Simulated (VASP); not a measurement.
Here is a VASP 6.6.1 calculation.

The input INCAR:

```
SYSTEM = Ni3O4
PREC = Accurate
ENCUT = 520
EDIFF = 1E-6
ISMEAR = 0
SIGMA = 0.1
LREAL = .False.
LASPH = .True.
NELM = 60
ALGO = Normal
ISIF = 2
LWAVE = .False.
LCHARG = .True.
GGA = PS
LELF = .True.
LVHAR = .True.
NBANDS = 36
```

File KPOINTS:

```
Automatic mesh
0
Gamma
  8 8 12
  0 0 0
```

POSCAR

```
Ni3O4
1.0
    2.7279555844     -3.7861610736      0.0000000000
    2.7279555844      3.7861610736      0.0000000000
    0.0000000000      0.0000000000      2.7835180108
Ni O
3 4
Direct
    0.5000000000      0.0000000000      0.5000000000
    0.0000000000      0.5000000000      0.5000000000
    0.0000000000      0.0000000000      0.0000000000
    0.7714951888      0.7714951888      0.5000000000
    0.2285048112      0.2285048112      0.5000000000
    0.2474481310      0.7525518690      0.0000000000
    0.7525518690      0.2474481310      0.0000000000
```

Potentials or basis: VASP PAW PBE potentials, release 64 (Ni, O).

Command:

```sh
$ cat potpaw_PBE.64/Ni/POTCAR potpaw_PBE.64/O/POTCAR > POTCAR
$ mpirun -np 1 vasp_std > vasp.out
```

Task: Predict the largest force.

Result: 0.054 eV/Å.

Task: Predict the pressure.

Result: 26.9 GPa.

Task: What does it give for the band gap on the k mesh?

Result: Zero (bands 27 and 28 overlap by 0.48 eV).

Forces in eV/Å, atoms in the order of the input:
```
Ni   0.000  0.000  0.000
Ni   0.000  0.000  0.000
Ni   0.000  0.000  0.000
O   -0.054  0.000  0.000
O    0.054  0.000  0.000
O    0.000 -0.036  0.000
O    0.000  0.036  0.000
```

Caveat: the cell stands under pressure; the PAW data sets were made with another functional, which shifts forces and pressure a little; the run has no spin polarisation; semilocal functionals often make such compounds metallic where correlation or magnetic order opens a gap, which also shifts bond lengths. Spin polarisation is off, so any magnetic state and its effect on volume and gap are missing.

Time and hardware: the PBEsol single point behind this (7 atoms in its input) took 3.3 min on one MPI rank of Intel Xeon 6975P-C (Granite Rapids). The host was shared with other jobs.
